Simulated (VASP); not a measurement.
# Cd (P6_3/mmc) in VASP: a series of runs

Cd is run at these levels: r2SCAN; tasks: single point.

Everything below comes from runs of VASP 6.6.1. Logs are shortened: lines on timing, memory, paths and dates and some standing lists are left out, and cuts for length are marked.

**1. The cell of the first run**

Symmetry: P6_3/mmc, No. 194, hexagonal system. Conventional cell: a = 2.982 Å, b = 2.982 Å, c = 5.597 Å, α = 90.00°, β = 90.00°, γ = 120.00°. Within 3.9 Å of Cd (site symmetry -6m2) lie 12 Cd at 2.98 to 3.29 Å.

**2. Single point, r2SCAN (21.55 Å³/atom)**

Contents of POSCAR:

```
Cd
1.0
    2.9821735062      0.0000000000      0.0000000000
   -1.4910867531      2.5826380149      0.0000000000
    0.0000000000      0.0000000000      5.5967177315
Cd
2
Direct
    0.3333333333      0.6666666667      0.7500000000
    0.6666666667      0.3333333333      0.2500000000
```

Contents of INCAR.step1:

```
ALGO = Normal ; EDIFF = 1E-4
ENCUT = 520 ; GGA = PE
ISMEAR = 0 ; LASPH = T
LCHARG = F ; LREAL = F
LWAVE = T ; NBANDS = 19
NELM = 60 ; PREC = Accurate
SIGMA = 0.05
```

Contents of INCAR.step2:

```
ALGO = Normal ; EDIFF = 1E-6
ENCUT = 520 ; ISIF = 2
ISMEAR = 0 ; ISTART = 1
LASPH = T ; LCHARG = T
LELF = T ; LMIXTAU = T
LREAL = F ; LVHAR = T
LWAVE = F ; METAGGA = R2SCAN
NBANDS = 19 ; NELM = 60
PREC = Accurate ; SIGMA = 0.05
```

Contents of KPOINTS:

```
k-points
0
Gamma
  16 16 8
```

Potentials or basis: VASP PAW PBE potentials, release 64 (Cd).

Command:

```bash
$ cat potpaw_PBE.64/Cd/POTCAR > POTCAR
$ cp INCAR.step1 INCAR
$ mpirun -np 1 vasp_std > vasp.out
$ cp INCAR.step2 INCAR
$ mpirun -np 1 vasp_std > vasp.out
```

OUTCAR:

```text
EDIFF = 1E-6
   ENCUT = 520
   ISIF = 2
   ISMEAR = 0
   ISTART = 1
   LASPH = T
   LREAL = F
   METAGGA = R2SCAN
   NELM = 60
   PREC = Accurate

 ion  position               nearest neighbor table
   1  0.333  0.667  0.750-   2 3.29   2 3.29   2 3.29   2 3.29   2 3.29   2 3.29
   2  0.667  0.333  0.250-   1 3.29   1 3.29   1 3.29   1 3.29   1 3.29   1 3.29

  LATTYP: Found a hexagonal cell.
 ALAT       =     2.9821735062
 C/A-ratio  =     1.8767243824

  Lattice vectors:

 A1 = (   2.9821735062,   0.0000000000,   0.0000000000)
 A2 = (  -1.4910867531,   2.5826380149,   0.0000000000)
 A3 = (   0.0000000000,   0.0000000000,   5.5967177315)

Analysis of symmetry for initial positions (statically):
=====================================================================
 Subroutine PRICEL returns:
 Original cell was already a primitive cell.

 Routine SETGRP: Setting up the symmetry group for a
 hexagonal supercell.

 Subroutine GETGRP returns: Found 24 space group operations
 (whereof 12 operations were pure point group operations)
 out of a pool of 24 trial point group operations.

The static configuration has the point symmetry D_3d.
 The point group associated with its full space group is D_6h.

Analysis of symmetry for dynamics (positions and initial velocities):
=====================================================================
 Subroutine PRICEL returns:
 Original cell was already a primitive cell.

 Routine SETGRP: Setting up the symmetry group for a
 hexagonal supercell.

 Subroutine GETGRP returns: Found 24 space group operations
 (whereof 12 operations were pure point group operations)
 out of a pool of 24 trial point group operations.

The dynamic configuration has the point symmetry D_3d.
 The point group associated with its full space group is D_6h.

 Subroutine INISYM returns: Found 24 space group operations
 (whereof 12 operations are pure point group operations),
 and found     1 'primitive' translations

----------------------------------------------------------------------------------------

                                     Primitive cell

  volume of cell :      43.1052

  direct lattice vectors                    reciprocal lattice vectors
     2.982173506  0.000000000  0.000000000     0.335325895  0.193600496  0.000000000
    -1.491086753  2.582638015  0.000000000     0.000000000  0.387200991  0.000000000
     0.000000000  0.000000000  5.596717732     0.000000000  0.000000000  0.178676154

  length of vectors
     2.982173506  2.982173506  5.596717732     0.387200991  0.387200991  0.178676154

  position of ions in fractional coordinates (direct lattice)
     0.333333333  0.666666667  0.750000000
     0.666666667  0.333333333  0.250000000

  ion indices of the primitive-cell ions
   primitive index   ion index
                 1           1
                 2           2

----------------------------------------------------------------------------------------

 KPOINTS: k-points

Automatic generation of k-mesh.
 Grid dimensions read from file:
 generate k-points for:   16   16    8

 Generating k-lattice:

  Cartesian coordinates                     Fractional coordinates (reciprocal lattice)
     0.020957868  0.012100031  0.000000000     0.062500000  0.000000000  0.000000000
     0.000000000  0.024200062  0.000000000     0.000000000  0.062500000  0.000000000
     0.000000000  0.000000000  0.022334519     0.000000000  0.000000000  0.125000000

  Length of vectors
     0.024200062  0.024200062  0.022334519

  Shift w.r.t. Gamma in fractional coordinates (k-lattice)
     0.000000000  0.000000000  0.000000000

 Subroutine IBZKPT returns following result:
 ===========================================

 Found    150 irreducible k-points:

 Following reciprocal coordinates:
            Coordinates               Weight
  0.000000  0.000000  0.000000      1.000000
  0.062500  0.000000  0.000000      6.000000
  0.125000  0.000000  0.000000      6.000000
  0.187500  0.000000  0.000000      6.000000
  0.250000  0.000000  0.000000      6.000000
  0.312500  0.000000  0.000000      6.000000
[... 16 lines left out ...]
  0.187500  0.187500  0.000000      6.000000
  0.250000  0.187500  0.000000     12.000000
 [... further k-points ...]
   k-points           NKPTS =    150   k-points in BZ     NKDIM =    150   number of bands    NBANDS=     19
   number of dos      NEDOS =    301   number of ions     NIONS =      2
   total plane-waves  NPLWV =  24192
   dimension x,y,z NGX =    24 NGY =   24 NGZ =   42
   dimension x,y,z NGXF=    48 NGYF=   48 NGZF=   84
   ions per type =               2
   NGX,Y,Z   is equivalent  to a cutoff of  13.38, 13.38, 12.48 a.u.
   NGXF,Y,Z  is equivalent  to a cutoff of  26.76, 26.76, 24.95 a.u.
 SYSTEM =  unknown system
   PREC   = accura    normal or accurate (medium, high low for compatibility)
   ISTART =      1    job   : 0-new  1-cont  2-samecut
   ICHARG =      0    charge: 1-file 2-atom 10-const
   ISPIN  =      1    spin polarized calculation?
   LNONCOLLINEAR =      F non collinear calculations
   LSORBIT =      F    spin-orbit coupling
   LASPH  =      T    aspherical Exc in radial PAW
   ENCUT  =  520.0 eV  38.22 Ry    6.18 a.u.   5.54  5.54 10.41*2*pi/ulx,y,z
   NELM   =     60;   NELMIN=  2; NELMDL=  0     # of ELM steps
   EDIFF  = 0.1E-05   stopping-criterion for ELM
   LREAL  =      F    real-space projection
   EDIFFG = 0.1E-04   stopping-criterion for IOM
   NSW    =      0    number of steps for IOM
   IBRION =     -1    ionic relax: 0-MD 1-quasi-New 2-CG
   NFREE  =      0    steps in history (QN), initial steepest desc. (CG)
   ISIF   =      2    stress and relaxation
   ISYM   =      2    0-nonsym 1-usesym 2-fastsym
   POTIM  = 0.5000    time-step for ionic-motion
   TEBEG  =    0.0;   TEEND  =   0.0 temperature during run
   PSTRESS=    0.0 pullay stress
   NELECT =      24.0000    total number of electrons
   NUPDOWN=      -1.0000    fix difference up-down
   EMIN   =  10.00;   EMAX   =-10.00  energy-range for DOS
   EFERMI =   0.00;   METHOD = LEGACY
   ISMEAR =     0;   SIGMA  =   0.05  broadening in eV -4-tet -1-fermi 0-gaus
   EFERMI_NEDOS =   21; number of points for ismear=-14 and -15
   IALGO  =     38    algorithm
   IMIX   =      4    mixing-type and parameters
     AMIX     =   0.40;   BMIX     =  1.00
     AMIX_MAG =   1.60;   BMIX_MAG =  1.00
  volume/ion in A,a.u.               =      21.55       145.44
  Fermi-wavevector in a.u.,A,eV,Ry     =   1.346796  2.545076 24.679073  1.813861
  Thomas-Fermi vector in A             =   2.474599
   LORBIT       =      0    0 simple, 1 ext, 2 COOP (PROOUT), +10 PAW based schemes
   METAGGA = R2SCAN    functional components
   LHFCALC =     F    Hartree Fock is set to
   AEXX    =    0.0000 exact exchange contribution
   IVDW    =     0    specifies the selected vdW correction
   LEPSILON=     F    determine dielectric tensor
   LRPA    =     F    only Hartree local field effects (RPA)
 non-spin polarized calculation
 Gauss-broadening in eV      SIGMA  =   0.05
  energy-cutoff  :      520.00
  volume of cell :       43.11
 maximum number of plane-waves:      1186
 NGX is ok and might be reduce to    24

 number of electron      23.9999995 magnetization

 Free energy of the ion-electron system (eV)
  ---------------------------------------------------
  ext. energy  EPLUGINS =         0.00000000
  ---------------------------------------------------
  free energy    TOTEN  =       -40.19977049 eV

  energy without entropy =      -40.19955718  energy(sigma->0) =      -40.19966384

 E-fermi :   2.9593     XC(G=0): -11.8216

 val. band max:        2.9432731662   @ k =   0.3125   0.1250   0.0000
 cond. band min:       3.0099488114   @ k =   0.3750   0.0625   0.0000
 fundamental gap:      0.0666756452
 Fermi energy:         2.9592736039

 k-point     1 :       0.0000    0.0000    0.0000
  band No.  band energies     occupation
      1      -7.4253      2.00000
      2      -7.1350      2.00000
      3      -6.7453      2.00000
      4      -6.7453      2.00000
      5      -6.6914      2.00000
      6      -6.6914      2.00000
[... 11 lines left out ...]
     18      18.6069      0.00000
     19      19.2845      0.00000

 k-point     2 :       0.0625    0.0000    0.0000
  band No.  band energies     occupation
      1      -7.3833      2.00000
      2      -7.0959      2.00000
      3      -6.7612      2.00000
      4      -6.7081      2.00000
      5      -6.7064      2.00000
      6      -6.6556      2.00000
[... 11 lines left out ...]
     18      18.5954      0.00000
     19      19.7245      0.00000

 k-point     3 :       0.1250    0.0000    0.0000
  band No.  band energies     occupation
      1      -7.2814      2.00000
      2      -7.0172      2.00000
      3      -6.8030      2.00000
      4      -6.7274      2.00000
      5      -6.6010      2.00000
      6      -6.5524      2.00000
[... 11 lines left out ...]
     18      18.3263      0.00000
     19      19.0921      0.00000

 k-point     4 :       0.1875    0.0000    0.0000
  band No.  band energies     occupation
      1      -7.2193      2.00000
      2      -6.9569      2.00000
      3      -6.8590      2.00000
      4      -6.6600      2.00000
      5      -6.5224      2.00000
      6      -6.4367      2.00000
[... 11 lines left out ...]
     18      16.9863      0.00000
     19      17.1256      0.00000

 k-point     5 :       0.2500    0.0000    0.0000
  band No.  band energies     occupation
      1      -7.2754      2.00000
      2      -7.0372      2.00000
      3      -6.7494      2.00000
      4      -6.7255      2.00000
      5      -6.5087      2.00000
      6      -6.4201      2.00000
[... 11 lines left out ...]
     18      16.5021      0.00000
     19      16.7030      0.00000

 k-point     6 :       0.3125    0.0000    0.0000
  band No.  band energies     occupation
      1      -7.3770      2.00000
      2      -7.1542      2.00000
      3      -6.9160      2.00000
      4      -6.6106      2.00000
      5      -6.5315      2.00000
      6      -6.4369      2.00000
[... 11 lines left out ...]
     18      16.4340      0.00000
     19      17.4961      0.00000

 k-point     7 :       0.3750    0.0000    0.0000
  band No.  band energies     occupation
      1      -7.4725      2.00000
      2      -7.2549      2.00000
      3      -7.0655      2.00000
      4      -6.6208      2.00000
      5      -6.5023      2.00000
      6      -6.4796      2.00000
[... 11 lines left out ...]
     18      16.2511      0.00000
     19      17.1630      0.00000

 k-point     8 :       0.4375    0.0000    0.0000
  band No.  band energies     occupation
      1      -7.5380      2.00000
      2      -7.3220      2.00000
      3      -7.1596      2.00000
      4      -6.6787      2.00000
      5      -6.5074      2.00000
      6      -6.4326      2.00000
[... 256 lines left out ...]
 k-point    20 :       0.3125    0.1250    0.0000
  band No.  band energies     occupation
      1      -7.3154      2.00000
      2      -7.0977      2.00000
      3      -7.0444      2.00000
      4      -6.6673      2.00000
      5      -6.5377      2.00000
      6      -6.4832      2.00000
[... 11 lines left out ...]
     18      14.4735      0.00000
     19      15.2383      0.00000

 k-point    21 :       0.3750    0.1250    0.0000
  band No.  band energies     occupation
      1      -7.3778      2.00000
      2      -7.1557      2.00000
      3      -7.1266      2.00000
      4      -6.6820      2.00000
      5      -6.5481      2.00000
      6      -6.4443      2.00000
[... 11 lines left out ...]
     18      14.0973      0.00000
     19      14.9802      0.00000

 k-point    22 :       0.4375    0.1250    0.0000
  band No.  band energies     occupation
      1      -7.3997      2.00000
      2      -7.1763      2.00000
      3      -7.1546      2.00000
      4      -6.6830      2.00000
      5      -6.5749      2.00000
      6      -6.4121      2.00000
[... 11 lines left out ...]
     18      13.9681      0.00000
     19      14.8935      0.00000

 k-point    23 :       0.1875    0.1875    0.0000
  band No.  band energies     occupation
      1      -7.0444      2.00000
      2      -7.0054      2.00000
      3      -6.8709      2.00000
      4      -6.7125      2.00000
      5      -6.6562      2.00000
      6      -6.5722      2.00000
[... 11 lines left out ...]
     18      13.8193      0.00000
     19      14.5958      0.00000

 k-point    24 :       0.2500    0.1875    0.0000
  band No.  band energies     occupation
      1      -7.1122      2.00000
      2      -6.9844      2.00000
      3      -6.9678      2.00000
      4      -6.7017      2.00000
      5      -6.6303      2.00000
      6      -6.4493      2.00000
[... 11 lines left out ...]
     18      12.8454      0.00000
     19      13.8785      0.00000

 [... further k-points ...]

------------------------ aborting loop because EDIFF is reached ----------------------------------------

  FORCE on cell =-STRESS in cart. coord.  units (eV):
  Direction    XX          YY          ZZ          XY          YZ          ZX
  --------------------------------------------------------------------------------------
  -------------------------------------------------------------------------------------
  Total        0.2693476      0.2693476      0.1557749     -0.0000000      0.0000000      0.0000000
  in kB       10.0113762     10.0113762      5.7899943     -0.0000000      0.0000000      0.0000000
  external PRESSURE =       8.6042489 kB  Pullay stress =       0.0000000 kB

 VOLUME and BASIS-vectors are now :
 -----------------------------------------------------------------------------
  energy-cutoff  :      520.00
  volume of cell :       43.11
      direct lattice vectors                 reciprocal lattice vectors
     2.982173506  0.000000000  0.000000000     0.335325895  0.193600496  0.000000000
    -1.491086753  2.582638015  0.000000000     0.000000000  0.387200991  0.000000000
     0.000000000  0.000000000  5.596717732     0.000000000  0.000000000  0.178676154

 POSITION                                       TOTAL-FORCE (eV/Angst)
 -----------------------------------------------------------------------------------
     -0.00000      1.72176      4.19754         0.000000      0.000000      0.000000
      1.49109      0.86088      1.39918        -0.000000      0.000000      0.000000
 -----------------------------------------------------------------------------------
    total drift:                               -0.000000      0.000000      0.000000

  FREE ENERGIE OF THE ION-ELECTRON SYSTEM (eV)
  ---------------------------------------------------
  free  energy   TOTEN  =       -40.1997704875 eV

  energy  without entropy=      -40.1995571829  energy(sigma->0) =      -40.19966384
```

Wall time 2.2 min (1 thread of Intel Xeon 6975P-C (Granite Rapids), shared host); peak memory 0.23 GiB.

What came out:

```
Free energy            : -40.1998 eV
Pressure               : 0.9 GPa
Band gap on the k mesh : zero (bands 12 and 13 overlap by 4.06 eV)
```

Levels at points of the mesh, in eV from the Fermi level:
```
           k point  band 10  band 11  band 12  band 13  band 14  band 15
(0.00, 0.00, 0.00)    -8.93    -8.93    -3.13    -3.10    11.15    15.06
(0.50, 0.00, 0.00)    -8.62    -2.47    -1.94     2.11     3.21     3.42
(0.00, 0.00, 0.50)    -9.04    -7.67    -7.67     3.97     3.97    15.39
(0.50, 0.00, 0.50)    -8.63    -1.65    -1.65     0.16     0.16     8.60
```

Caveat: the PAW data sets were made with another functional, which shifts forces and pressure a little.

**3. Single point, r2SCAN (21.75 Å³/atom)**

This run uses another cell than the first one, of 21.75 Å³/atom.

Contents of POSCAR:

```
Cd
1.0
    2.9914424516      0.0000000000      0.0000000000
   -1.4957212258      2.5906651570      0.0000000000
    0.0000000000      0.0000000000      5.6141129874
Cd
2
Direct
    0.3333333333      0.6666666667      0.7500000000
    0.6666666667      0.3333333333      0.2500000000
```

Contents of INCAR.step1:

```
PREC     = Accurate       # precision mode
ENCUT    = 520            # plane-wave cutoff, eV
ISMEAR   = 0              # smearing method
SIGMA    = 0.05           # smearing width, eV
LREAL    = False          # projectors in reciprocal space
LASPH    = True           # aspherical terms in the spheres
NELM     = 80             # most SCF steps
NBANDS   = 19             # bands
GGA      = PE             # functional
ALGO     = Normal         # electronic algorithm
EDIFF    = 1E-4           # SCF threshold, eV
LWAVE    = True           # write WAVECAR
LCHARG   = False          # write CHGCAR
```

Contents of INCAR.step2:

```
PREC     = Accurate       # precision mode
ENCUT    = 520            # plane-wave cutoff, eV
EDIFF    = 1E-7           # SCF threshold, eV
ISMEAR   = 0              # smearing method
SIGMA    = 0.05           # smearing width, eV
LREAL    = False          # projectors in reciprocal space
LASPH    = True           # aspherical terms in the spheres
NELM     = 80             # most SCF steps
ALGO     = Normal         # electronic algorithm
ISIF     = 2              # what is computed and relaxed
LWAVE    = False          # write WAVECAR
LCHARG   = True           # write CHGCAR
METAGGA  = R2SCAN         # meta-GGA
LMIXTAU  = True         
LELF     = True           # ELF
LVHAR    = True         
NBANDS   = 19             # bands
ISTART   = 1
```

Contents of KPOINTS:

```
Automatic mesh
0
Gamma
  16 16 8
```

Potentials or basis: VASP PAW PBE potentials, release 64 (Cd).

Command:

```bash
$ cat potpaw_PBE.64/Cd/POTCAR > POTCAR
$ cp INCAR.step1 INCAR
$ mpirun -np 1 vasp_std > vasp.out
$ cp INCAR.step2 INCAR
$ mpirun -np 1 vasp_std > vasp.out
```

Run time: 2.2 min. Hardware: 1 thread of Intel Xeon 6975P-C (Granite Rapids), shared host; peak memory 0.24 GiB.

The run converged. Its results:

```
Free energy            : -40.2012 eV
Pressure               : 0.3 GPa
Band gap on the k mesh : zero (bands 12 and 13 overlap by 4.00 eV)
```

Stress tensor (GPa, compression positive):
```
0.35 0.00 0.00
0.00 0.35 0.00
0.00 0.00 0.17
```

Levels at points of the mesh, in eV from the Fermi level:
```csv
k point,band 9,band 10,band 11,band 12,band 13,band 14,band 15,band 16
"(0.00, 0.00, 0.00)",-9.16,-8.91,-8.91,-3.13,-3.04,11.10,15.02,15.49
"(0.50, 0.00, 0.00)",-8.63,-8.61,-2.43,-1.93,2.09,3.21,3.37,5.51
"(0.00, 0.00, 0.50)",-9.02,-9.02,-7.61,-7.61,3.95,3.95,15.35,15.35
"(0.50, 0.00, 0.50)",-8.62,-8.62,-1.62,-1.62,0.15,0.15,8.56,8.56
```

Caveat: the PAW data sets were made with another functional, which shifts forces and pressure a little.

The gap in the log of VASP goes by the Fermi energy; the results here count the filled bands.